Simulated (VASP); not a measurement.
# Au in VASP: further runs

Au is run at these levels: PBE; tasks: single point.

Everything below comes from runs of VASP 6.6.1. Logs are shortened: lines on timing, memory, paths and dates and some standing lists are left out, and cuts for length are marked.

## Step 1: The cell of the first run

The cell holds a slab with vacuum, 12 atoms: a = 5.770 Å, b = 5.770 Å, c = 16.711 Å, α = 90.00°, β = 90.00°, γ = 60.00°.

## Step 2: Single point, PBE

The input, INCAR:

```
SYSTEM = Au
PREC = Accurate
ENCUT = 400
EDIFF = 1E-6
ISMEAR = -1
SIGMA = 0.15
LREAL = .False.
LASPH = .True.
NELM = 120
ALGO = Normal
ISIF = 2
LWAVE = .False.
LCHARG = .False.
GGA = PE
NBANDS = 78
GGA_COMPAT = .False.
NELMDL = -8
```

The input, KPOINTS:

```
regular mesh
0
Gamma
  2 2 1
  0 0 0
```

The input, POSCAR:

```
Au
1.0
    5.7699910000      0.0000000000      0.0000000000
    2.8849960000      4.9969590000      0.0000000000
    0.0000000000      0.0000000000     16.7111780000
Au
12
Direct
    0.1666696938      0.1666613634      0.0598401860
    0.6666704737      0.1666613634      0.0598401860
    0.1666679892      0.6666654659      0.0598401860
    0.6666687691      0.6666654659      0.0598401860
    0.0478981552      0.2095074224      0.2365602233
    0.5382701305      0.2187130213      0.2498926168
    0.0350674682      0.7257413959      0.2212411357
    0.5757170020      0.7146346408      0.2689995882
   -0.1386931954      0.1390845912      0.4363007802
    0.3285949859      0.1649603289      0.4135734776
   -0.1533264436      0.6736897381      0.4311305882
    0.3551305143      0.6179558407      0.4140641671
```

Potentials or basis: VASP PAW PBE potentials, release 64 (Au).

Command:

```bash
> cat potpaw_PBE.64/Au/POTCAR > POTCAR
> mpirun -np 1 vasp_std > vasp.out
```

OUTCAR:

```text
SYSTEM = Au
   PREC = Accurate
   ENCUT = 400
   EDIFF = 1E-6
   ISMEAR = -1
   LREAL = .False.
   LASPH = .True.
   NELM = 120
   ISIF = 2
   GGA = PE
   NELMDL = -8

 ion  position               nearest neighbor table
   1  0.167  0.167  0.060-   3 2.88   4 2.88   2 2.88   2 2.89   4 2.89   3 2.89   5 3.01
   2  0.667  0.167  0.060-   3 2.88   4 2.88   1 2.88   1 2.89   3 2.89   4 2.89   6 3.24   7 3.59

   3  0.167  0.667  0.060-   7 2.78   2 2.88   1 2.88   4 2.88   4 2.89   2 2.89   1 2.89
   4  0.667  0.667  0.060-   2 2.88   1 2.88   3 2.88   3 2.89   1 2.89   2 2.89   8 3.52   7 3.55

   5  0.048  0.210  0.237-   7 2.84   6 2.87   8 2.88   6 2.92   7 2.95   8 3.00   1 3.01  10 3.32
                             9 3.59
   6  0.538  0.219  0.250-   8 2.82   5 2.87   7 2.90   5 2.92   7 2.95   8 2.99  10 3.07   2 3.24
                            12 3.39   9 3.54
   7  0.035  0.726  0.221-   3 2.78   8 2.80   5 2.84   6 2.90   5 2.95   6 2.95   8 3.19   4 3.55
                             2 3.59
   8  0.576  0.715  0.269-   7 2.80   6 2.82   5 2.88  12 2.92   6 2.99   5 3.00  11 3.08   7 3.19
                            10 3.30   4 3.52
   9  0.861  0.139  0.436-  11 2.73  10 2.80  12 2.87  12 2.95  10 3.03  11 3.04   6 3.54   5 3.59

  10  0.329  0.165  0.414-  12 2.69   9 2.80  11 2.88  11 2.93   9 3.03   6 3.07  12 3.08   8 3.30
                             5 3.32
  11  0.847  0.674  0.431-   9 2.73  12 2.80  10 2.88  10 2.93  12 3.02   9 3.04   8 3.08
  12  0.355  0.618  0.414-  10 2.69  11 2.80   9 2.87   8 2.92   9 2.95  11 3.02  10 3.08   6 3.39

  LATTYP: Found a hexagonal cell.
 ALAT       =     5.7699914357
 C/A-ratio  =     2.8962223231

  Lattice vectors:

 A1 = (  -2.8849960000,  -4.9969590000,   0.0000000000)
 A2 = (   5.7699910000,   0.0000000000,   0.0000000000)
 A3 = (   0.0000000000,   0.0000000000,  16.7111780000)

Analysis of symmetry for initial positions (statically):
=====================================================================
 Subroutine PRICEL returns:
 Original cell was already a primitive cell.

 Routine SETGRP: Setting up the symmetry group for a
 hexagonal supercell.

 Subroutine GETGRP returns: Found  1 space group operations
 (whereof  1 operations were pure point group operations)
 out of a pool of 24 trial point group operations.

The static configuration has the point symmetry C_1 .

Analysis of symmetry for dynamics (positions and initial velocities):
=====================================================================
 Subroutine PRICEL returns:
 Original cell was already a primitive cell.

 Routine SETGRP: Setting up the symmetry group for a
 hexagonal supercell.

 Subroutine GETGRP returns: Found  1 space group operations
 (whereof  1 operations were pure point group operations)
 out of a pool of 24 trial point group operations.

The dynamic configuration has the point symmetry C_1 .

 Subroutine INISYM returns: Found  1 space group operations
 (whereof  1 operations are pure point group operations),
 and found     1 'primitive' translations

----------------------------------------------------------------------------------------

                                     Primitive cell

  volume of cell :     481.8235

  direct lattice vectors                    reciprocal lattice vectors
     5.769991000  0.000000000  0.000000000     0.173310496 -0.100060874  0.000000000
     2.884996000  4.996959000  0.000000000     0.000000000  0.200121714  0.000000000
     0.000000000  0.000000000 16.711178000     0.000000000  0.000000000  0.059840186

  length of vectors
     5.769991000  5.769991436 16.711178000     0.200121729  0.200121714  0.059840186

  position of ions in fractional coordinates (direct lattice)
     0.166669694  0.166661363  0.059840186
     0.666670474  0.166661363  0.059840186
     0.166667989  0.666665466  0.059840186
     0.666668769  0.666665466  0.059840186
     0.047898155  0.209507422  0.236560223
     0.538270131  0.218713021  0.249892617
     0.035067468  0.725741396  0.221241136
     0.575717002  0.714634641  0.268999588
     0.861306805  0.139084591  0.436300780
     0.328594986  0.164960329  0.413573478
     0.846673556  0.673689738  0.431130588
     0.355130514  0.617955841  0.414064167

  ion indices of the primitive-cell ions
   primitive index   ion index
                 1           1
                 2           2
                 3           3
                 4           4
                 5           5
                 6           6
                 7           7
                 8           8
                 9           9
                10          10
                11          11
                12          12

----------------------------------------------------------------------------------------

 KPOINTS: regular mesh

Automatic generation of k-mesh.
 Grid dimensions read from file:
 generate k-points for:    2    2    1

 Generating k-lattice:

  Cartesian coordinates                     Fractional coordinates (reciprocal lattice)
     0.086655248 -0.050030437  0.000000000     0.500000000  0.000000000  0.000000000
     0.000000000  0.100060857  0.000000000     0.000000000  0.500000000  0.000000000
     0.000000000  0.000000000  0.059840186     0.000000000  0.000000000  1.000000000

  Length of vectors
     0.100060865  0.100060857  0.059840186

  Shift w.r.t. Gamma in fractional coordinates (k-lattice)
     0.000000000  0.000000000  0.000000000

 Subroutine IBZKPT returns following result:
 ===========================================

 Found      4 irreducible k-points:

 Following reciprocal coordinates:
            Coordinates               Weight
  0.000000  0.000000  0.000000      1.000000
  0.500000 -0.000000  0.000000      1.000000
  0.500000  0.500000  0.000000      1.000000
  0.000000  0.500000  0.000000      1.000000
   k-points           NKPTS =      4   k-points in BZ     NKDIM =      4   number of bands    NBANDS=     78
   number of dos      NEDOS =    301   number of ions     NIONS =     12
   total plane-waves  NPLWV = 179200
   dimension x,y,z NGX =    40 NGY =   40 NGZ =  112
   dimension x,y,z NGXF=    80 NGYF=   80 NGZF=  224
   ions per type =              12
   NGX,Y,Z   is equivalent  to a cutoff of  11.52, 11.52, 11.14 a.u.
   NGXF,Y,Z  is equivalent  to a cutoff of  23.05, 23.05, 22.28 a.u.
 SYSTEM =  Au
   PREC   = accura    normal or accurate (medium, high low for compatibility)
   ISTART =      0    job   : 0-new  1-cont  2-samecut
   ICHARG =      2    charge: 1-file 2-atom 10-const
   ISPIN  =      1    spin polarized calculation?
   LNONCOLLINEAR =      F non collinear calculations
   LSORBIT =      F    spin-orbit coupling
   LASPH  =      T    aspherical Exc in radial PAW
   ENCUT  =  400.0 eV  29.40 Ry    5.42 a.u.   9.41  9.41 27.25*2*pi/ulx,y,z
   NELM   =    120;   NELMIN=  2; NELMDL= -8     # of ELM steps
   EDIFF  = 0.1E-05   stopping-criterion for ELM
   LREAL  =      F    real-space projection
   EDIFFG = 0.1E-04   stopping-criterion for IOM
   NSW    =      0    number of steps for IOM
   IBRION =     -1    ionic relax: 0-MD 1-quasi-New 2-CG
   NFREE  =      0    steps in history (QN), initial steepest desc. (CG)
   ISIF   =      2    stress and relaxation
   ISYM   =      2    0-nonsym 1-usesym 2-fastsym
   POTIM  = 0.5000    time-step for ionic-motion
   TEBEG  =    0.0;   TEEND  =   0.0 temperature during run
   PSTRESS=    0.0 pullay stress
   NELECT =     132.0000    total number of electrons
   NUPDOWN=      -1.0000    fix difference up-down
   EMIN   =  10.00;   EMAX   =-10.00  energy-range for DOS
   EFERMI =   0.00;   METHOD = LEGACY
   ISMEAR =    -1;   SIGMA  =   0.15  broadening in eV -4-tet -1-fermi 0-gaus
   EFERMI_NEDOS =   21; number of points for ismear=-14 and -15
   IALGO  =     38    algorithm
   IMIX   =      4    mixing-type and parameters
     AMIX     =   0.40;   BMIX     =  1.00
     AMIX_MAG =   1.60;   BMIX_MAG =  1.00
  volume/ion in A,a.u.               =      40.15       270.96
  Fermi-wavevector in a.u.,A,eV,Ry     =   1.063253  2.009258 15.381495  1.130508
  Thomas-Fermi vector in A             =   2.198732
   LORBIT       =      0    0 simple, 1 ext, 2 COOP (PROOUT), +10 PAW based schemes
   GGA     = PE    functional components
   LHFCALC =     F    Hartree Fock is set to
   AEXX    =    0.0000 exact exchange contribution
   IVDW    =     0    specifies the selected vdW correction
   LEPSILON=     F    determine dielectric tensor
   LRPA    =     F    only Hartree local field effects (RPA)
 non-spin polarized calculation
  energy-cutoff  :      400.00
  volume of cell :      481.82
 maximum number of plane-waves:      8767
 NGX is ok and might be reduce to    40

 number of electron     131.9999989 magnetization

 Free energy of the ion-electron system (eV)
  ---------------------------------------------------
  ext. energy  EPLUGINS =         0.00000000
  ---------------------------------------------------
  free energy    TOTEN  =       -35.30459385 eV

  energy without entropy =      -34.96453275  energy(sigma->0) =      -35.13456330

 E-fermi :   1.1971     XC(G=0):  -6.8248

 val. band max:        1.1699161921   @ k =   0.0000   0.5000   0.0000
 cond. band min:       1.2365014288   @ k =   0.5000   0.5000   0.0000
 fundamental gap:      0.0665852367
 Fermi energy:         1.1970579040

 k-point     1 :       0.0000    0.0000    0.0000
  band No.  band energies     occupation
      1      -6.7137      2.00000
      2      -6.3037      2.00000
      3      -5.6523      2.00000
      4      -5.1243      2.00000
      5      -5.1148      2.00000
      6      -5.0990      2.00000
[... 70 lines left out ...]
     77       4.1408      0.00000
     78       4.2418      0.00000

 k-point     2 :       0.5000   -0.0000    0.0000
  band No.  band energies     occupation
      1      -5.2819      2.00000
      2      -5.2034      2.00000
      3      -4.9340      2.00000
      4      -4.8501      2.00000
      5      -4.6351      2.00000
      6      -4.5562      2.00000
[... 70 lines left out ...]
     77       6.4003      0.00000
     78       6.7283      0.00000

 k-point     3 :       0.5000    0.5000    0.0000
  band No.  band energies     occupation
      1      -5.1916      2.00000
      2      -5.0580      2.00000
      3      -4.8885      2.00000
      4      -4.7993      2.00000
      5      -4.4911      2.00000
      6      -4.3673      2.00000
[... 70 lines left out ...]
     77       6.5907      0.00000
     78       6.8188      0.00000

 k-point     4 :       0.0000    0.5000    0.0000
  band No.  band energies     occupation
      1      -5.1477      2.00000
      2      -5.1274      2.00000
      3      -4.9015      2.00000
      4      -4.8342      2.00000
      5      -4.5866      2.00000
      6      -4.3490      2.00000
[... 70 lines left out ...]
     77       6.6087      0.00000
     78       6.7313      0.00000

------------------------ aborting loop because EDIFF is reached ----------------------------------------

  FORCE on cell =-STRESS in cart. coord.  units (eV):
  Direction    XX          YY          ZZ          XY          YZ          ZX
  --------------------------------------------------------------------------------------
  -------------------------------------------------------------------------------------
  Total      -20.1019781    -21.9981804     -0.0074280     -0.1470443      0.0529136     -0.9379222
  in kB      -66.8438398    -73.1491619     -0.0246997     -0.4889572      0.1759502     -3.1188135
  external PRESSURE =     -46.6725671 kB  Pullay stress =       0.0000000 kB

 VOLUME and BASIS-vectors are now :
 -----------------------------------------------------------------------------
  energy-cutoff  :      400.00
  volume of cell :      481.82
      direct lattice vectors                 reciprocal lattice vectors
     5.769991000  0.000000000  0.000000000     0.173310496 -0.100060874  0.000000000
     2.884996000  4.996959000  0.000000000     0.000000000  0.200121714  0.000000000
     0.000000000  0.000000000 16.711178000     0.000000000  0.000000000  0.059840186

 POSITION                                       TOTAL-FORCE (eV/Angst)
 -----------------------------------------------------------------------------------
      1.44250      0.83280      1.00000         0.040095     -0.042954     -0.018553
      4.32750      0.83280      1.00000        -0.038840      0.045677      0.074431
      2.88500      3.33130      1.00000         0.202084     -0.081892     -0.329617
      5.77000      3.33130      1.00000        -0.042259      0.006951     -0.050285
      0.88080      1.04690      3.95320         0.008067     -0.024107      0.116820
      3.73680      1.09290      4.17600         0.181609      0.341146     -0.027096
      2.29610      3.62650      3.69720         0.150906     -0.080729      0.500547
      5.38360      3.57100      4.49530        -0.469593     -0.089398     -0.072234
      5.37099      0.69500      7.29110         0.085476      0.278901     -0.091406
      2.37190      0.82430      6.91130        -0.119561     -0.650583     -0.051955
      6.82889      3.36640      7.20470        -0.510756     -0.339054     -0.081002
      3.83190      3.08790      6.91950         0.512772      0.636043      0.030351
 -----------------------------------------------------------------------------------
    total drift:                                0.000103     -0.000042      0.000294

  FREE ENERGIE OF THE ION-ELECTRON SYSTEM (eV)
  ---------------------------------------------------
  free  energy   TOTEN  =       -35.3045938452 eV

  energy  without entropy=      -34.9645327539  energy(sigma->0) =      -35.13456330
```

Wall time 3.3 min (1 thread of Intel Xeon 8481C, shared host); peak memory 0.42 GiB.

What came out:

- Free energy: -35.3046 eV
- Largest force: 0.818 eV/Å
- Band gap on the k mesh: zero (bands 66 and 67 overlap by 0.58 eV)

Forces in eV/Å, atoms in the order of the input:
```
Au   0.040 -0.043 -0.019
Au  -0.039  0.046  0.074
Au   0.202 -0.082 -0.330
Au  -0.042  0.007 -0.050
Au   0.008 -0.024  0.117
Au   0.182  0.341 -0.027
Au   0.151 -0.081  0.501
Au  -0.470 -0.089 -0.072
Au   0.085  0.279 -0.091
Au  -0.120 -0.651 -0.052
Au  -0.511 -0.339 -0.081
Au   0.513  0.636  0.030
```

Caveat: the k points lie up to 0.63 Å⁻¹ apart, too coarse for converged energies and pressures of a metal; the atoms stand as in a frame of molecular dynamics; there is no dipole correction, which matters where the two faces differ; spin-orbit coupling is left out, which moves the levels of the heavy elements.

(Part 1 of 2 ends here.)

The gap in the log of VASP goes by the Fermi energy; the results here count the filled bands.